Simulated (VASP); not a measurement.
Write the native input for VASP 6.6.1 that does the following.

```yaml
Task: single point
Functional: PBE
Potentials_or_basis: VASP PAW PBE potentials, release 64 (W_sv, Si)
Cutoff: 500 eV
k_mesh: 15 × 15 × 15
Occupations: fermi-dirac, width 0.1 eV
Spin: no spin polarisation
Dipole_correction: no
Further_INCAR_settings: ALGO = Normal; EDIFF = 1e-06; NBANDS = 18
```

The structure of Si2W (MoSi2 type) lies in POSCAR:

```
Si2W
1.0
   -1.5586114509      1.5586114509      3.7991323102
    1.5586114509     -1.5586114509      3.7991323102
    1.5586114509      1.5586114509     -3.7991323102
W Si
1 2
Direct
    0.0000000000      0.0000000000      0.0000000000
    0.3345030483      0.3345030483      0.0000000000
   -0.3345030483     -0.3345030483      0.0000000000
```

The input as run:

INCAR

```
  PREC = Accurate
  ENCUT = 500
  EDIFF = 1E-6
  ISMEAR = -1
  SIGMA = 0.1
  LREAL = F
  LASPH = T
  NELM = 120
  ALGO = Normal
  ISIF = 2
  LWAVE = F
  LCHARG = F
  GGA = PE
  NBANDS = 18
  GGA_COMPAT = F
```

KPOINTS

```
regular mesh
0
Gamma
  15 15 15
```

Potentials or basis: VASP PAW PBE potentials, release 64 (W_sv, Si).

Run with:

```sh
$ cat potpaw_PBE.64/W_sv/POTCAR potpaw_PBE.64/Si/POTCAR > POTCAR
$ mpirun -np 1 vasp_std > vasp.out
```

It gave:

```json
{
  "Pressure": "29.5 GPa",
  "Largest force": "0.307 eV/Å",
  "Band gap on the k mesh": "zero (bands 11 and 12 overlap by 1.38 eV)"
}
```

Caveat: the cell stands under pressure; spin-orbit coupling is left out, which moves the levels of the heavy elements.

Run time: 110 s on 1 thread of Intel(R) Xeon(R) Processor (Emerald Rapids), on a shared host, peak memory 0.31 GiB.
